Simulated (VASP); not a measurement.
The system is BIr2.

```
B Ir
1.0
     0.00000    3.20056    3.20056
     3.20056    0.00000    3.20056
     3.20056    3.20056    0.00000
B Ir
2 4
Direct
  0.00000 0.00000 0.00000
  0.25000 0.25000 0.25000
  0.62500 0.62500 0.62500
  0.12500 0.62500 0.62500
  0.62500 0.62500 0.12500
  0.62500 0.12500 0.62500
```

Base run:

- Program: VASP 6.6.1
- Functional: PBE
- Potentials or basis: VASP PAW PBE potentials, release 64 (B, Ir)
- Cutoff: 500 eV
- k mesh: 9 × 9 × 9
- Occupations: fermi-dirac, width 0.0215 eV
- Spin: no spin polarisation

Its results: band gap on the k mesh zero (bands 21 and 22 overlap by 1.13 eV); pressure 161.3 GPa.

**Question.** The run is repeated on the same cell with these changes: functional from PBE to PBE0; cutoff from 500 eV to 420 eV; k mesh from 9 × 9 × 9 to 3 × 3 × 3. What comes out?

**Answer.** Band gap on the k mesh zero (bands 21 and 22 overlap by 1.39 eV); pressure 154.8 GPa.

Several settings changed at once.

Caveats: some runs use coarse meshes; spin-orbit coupling is left out, which moves the levels of the heavy elements; the cell stands under pressure (at least some runs); the PAW data sets were made with another functional, which shifts forces and pressure a little (at least some runs).

Wall time of the runs with 6 atoms in the input: PBE single point, 89 s on one MPI rank of Intel Xeon 8481C; PBE0 single point, 14 min on one MPI rank of Intel Xeon Platinum 8375C (Ice Lake). Launch command: `mpirun -np 1 vasp_std > vasp.out`. Each time covers all that its run computed. The hosts were shared with other jobs, which can slow a run.
